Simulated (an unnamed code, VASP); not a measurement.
## BiS: VASP beside the unnamed code

```
CELL_PARAMETERS angstrom
2.10927 1.21779 3.50049
-2.10927 1.21779 3.50049
0.00000 -2.43558 3.50049
ATOMIC_POSITIONS crystal
Bi 0.00000 0.00000 0.00000
S 0.50000 0.50000 0.50000
```

Alike in both runs: task single point; functional HF; k mesh 4 × 4 × 4; occupations fermi-dirac, width 0.05 eV; no spin polarisation.

|  | VASP | unnamed code |
| --- | --- | --- |
| version | VASP 6.6.1 | unnamed code |
| potentials or method | VASP PAW PBE potentials, release 64 (Bi_d, S) | unnamed-code PAW |
| plane-wave cutoff (eV) | 520 | 420 |
| valence electrons in the cell | 21 | 21 |

```csv
,VASP,unnamed code,unnamed code less VASP
gap on the k mesh at the Fermi level (eV),none,none,-
pressure (GPa),0.5,1.2,+0.71
"traceless stress, the component that is largest in VASP (GPa)",0.07,0.09,+0.014
```

VASP's potentials were made for PBE, not for HF. A gap of «none» marks a metal or a gap that the smearing closes.

The k mesh is coarse, so the values compare programs but aren't converged. Neither program's run includes spin-orbit coupling.

Run times:

|  | VASP | unnamed code |
| --- | --- | --- |
| wall time | not given | 16 s |
| run on | 1 core | 2 threads |
| processor | AMD EPYC 7571 | AMD EPYC 7R13 (Zen 3) |
| GPUs | none | 1 NVIDIA H100 GPU |
| launch command | `mpirun -np 1 vasp_std > vasp.out` | not recorded |

Each time is that of a single run on a host shared with other jobs, which can slow it. A run may also have computed things that aren't shown. The unnamed code was a development build. These times show the scale of the cost.
